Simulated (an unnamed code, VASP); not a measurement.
## Hf3F in VASP and in the unnamed code

```
Hf F
1.0
     4.07632    0.00000    0.00000
     0.00000    4.07632    0.00000
     0.00000    0.00000    4.07632
Hf F
3 1
Cartesian
  0.0000 2.0382 2.0382
  2.0382 0.0000 2.0382
  2.0382 2.0382 0.0000
  0.0000 0.0000 0.0000
```

Alike in both runs: task relaxation of cell and atoms; functional PBE; k mesh 4 × 4 × 4; occupations gaussian, width 0.1 eV; no spin polarisation.

|  | VASP | unnamed code |
| --- | --- | --- |
| version | VASP 6.6.1 | unnamed code |
| potentials or method | VASP PAW PBE potentials, release 64 (Hf_pv, F), cutoff 600 eV | scalar-relativistic, plane waves, PAW |
| valence electrons in the cell | 37 | 85 |

|  | VASP | unnamed code | unnamed code less VASP |
| --- | --- | --- | --- |
| gap on the k mesh at the Fermi level, each at its own relaxed structure (eV) | none | none | - |
| relaxed volume (Å³/atom) | 19.94 | 20.01 | +0.067 |
| relaxed cell length with the largest relative difference (Å) | 4.304 | 4.309 | +0.0048 |

A gap of «none» marks a metal or a gap that the smearing closes. VASP's potentials hold 37 valence electrons a cell and the unnamed code's 85, so a difference there can come from the potentials and not from the codes.

The k mesh is coarse, so the values compare programs but aren't converged. Neither program's run includes spin-orbit coupling. Noted on VASP's run: the volume moved by over 15 %.

How long it took:

|  | VASP | unnamed code |
| --- | --- | --- |
| wall time | not given | 9.1 s |
| run on | 1 core | 1 thread |
| processor | Intel Xeon 8259CL | Intel Xeon 6975P-C (Granite Rapids) |
| launch command | `mpirun -np 1 vasp_std > vasp.out` | `dft run input.yaml --threads 1 --pin off --max-ram 2560MiB --backend cpu --events-out ev --progress --plain --runs-dir out` |

Each run was timed once on a shared host, so it is rough. The unnamed code's time covers its whole relaxation, of 6 steps. The unnamed code was a development build. These times show the scale of the cost.
